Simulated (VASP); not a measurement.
Be2S:

```
CELL_PARAMETERS angstrom
1.98621 -1.90845 0.00000
1.98621 1.90845 0.00000
-1.47681 0.00000 5.62574
ATOMIC_POSITIONS crystal
Be 0.50000 0.50000 0.50000
Be 0.00000 0.00000 0.50000
S 0.50000 0.50000 0.00000
```

The cell was generated, and may not be a known phase.

```yaml
Program: VASP 6.6.1
Task: relaxation of cell and atoms
Functional: PBE
Potentials_or_basis: VASP PAW PBE potentials, release 64 (Be, S)
Cutoff: 600 eV
k_mesh: 7 × 7 × 4
Occupations: gaussian, width 0.2 eV
Spin: no spin polarisation
```

At the start: pressure -0.5 GPa; volume 14.22 Å³/atom.

**Question.** Where does the relaxation end?

**Answer.** Over 34 steps the energy falls by 438.1 meV/atom and the volume is 13.52 Å³/atom (-4.9 %); space group C2/m (No. 12, to 0.1 Å) before, Fmmm (No. 69, to 0.1 Å).

Step by step:
| step | energy change (eV) | largest force (eV/Å) | pressure (GPa) | volume (Å³) |
| --- | --- | --- | --- | --- |
| 1 | 0.0000 | 0.0000 | -0.52 | 42.65 |
| 2 | -0.1161 | 0.0000 | -1.55 | 42.29 |
| 3 | -0.1176 | 0.0000 | -1.60 | 42.24 |
| 4 | -0.1961 | 0.0000 | -1.70 | 41.22 |
| 5 | -0.4480 | 0.0000 | 0.53 | 37.79 |
| 6 | 0.7837 | 0.0000 | 50.85 | 29.20 |
| 7 | -0.4866 | 0.0000 | 1.75 | 37.12 |
| 8 | -0.5917 | 0.0000 | 15.34 | 33.41 |
| 9 | -0.6165 | 0.0000 | 16.04 | 33.39 |
| 10 | -0.6740 | 0.0000 | 18.17 | 33.31 |
| 11 | -0.4237 | 0.0000 | 24.83 | 32.98 |
| 12 | -0.6763 | 0.0000 | 18.59 | 33.29 |
| 13 | -0.7326 | 0.0000 | 17.04 | 33.72 |
| 14 | -0.8669 | 0.0000 | 12.94 | 35.05 |
| 15 | -1.0051 | 0.0000 | 6.65 | 37.76 |
| 16 | -1.0212 | 0.0000 | 4.48 | 39.01 |
| 17 | -1.0764 | 0.0000 | 2.64 | 39.49 |
| 18 | -1.1330 | 0.0000 | -0.61 | 40.52 |
| 19 | -1.1362 | 0.0000 | -1.35 | 40.79 |
| 20 | -1.1364 | 0.0000 | -1.50 | 40.85 |
| 21 | -1.1497 | 0.0000 | -1.27 | 40.67 |
| 22 | -1.1884 | 0.0000 | -0.48 | 40.10 |
| 23 | -1.2485 | 0.0000 | 1.69 | 38.88 |
| 24 | -1.1082 | 0.0000 | 11.15 | 36.10 |
| 25 | -1.2582 | 0.0000 | 2.55 | 38.48 |
| 26 | -1.2612 | 0.0000 | 4.05 | 37.90 |
| 27 | -1.2740 | 0.0000 | 3.67 | 38.17 |
| 28 | -1.2796 | 0.0000 | 3.19 | 38.81 |
| 29 | -1.2822 | 0.0000 | 3.27 | 38.60 |
| 30 | -1.2957 | 0.0000 | 1.99 | 39.20 |
| 31 | -1.3047 | 0.0000 | -1.00 | 40.83 |
| 32 | -1.3059 | 0.0000 | -0.32 | 40.42 |
| 33 | -1.3088 | 0.0000 | -0.26 | 40.46 |
| 34 | -1.3142 | 0.0000 | -0.03 | 40.56 |

Final structure:
```xyz
3
Lattice="2.1884 -2.5764 -0.2206 2.1884 2.5764 -0.2206 -1.8208 0.0000 3.7802" Properties=species:S:1:pos:R:3 pbc="T T T"
Be    1.2780    0.0000    1.6696
Be   -0.9104    0.0000    1.8901
S     2.1884    0.0000   -0.2206
```

Caveat: a cell axis changed by over 15 % at a fixed basis, so the end point is rough.

Timing: the PBE cell relaxation behind this (3 atoms in its input) took 6.6 min of wall time on one MPI rank of Intel Xeon (Emerald Rapids). Launch command: `mpirun -np 1 vasp_std > vasp.out`. The host was shared, so the time is rough.
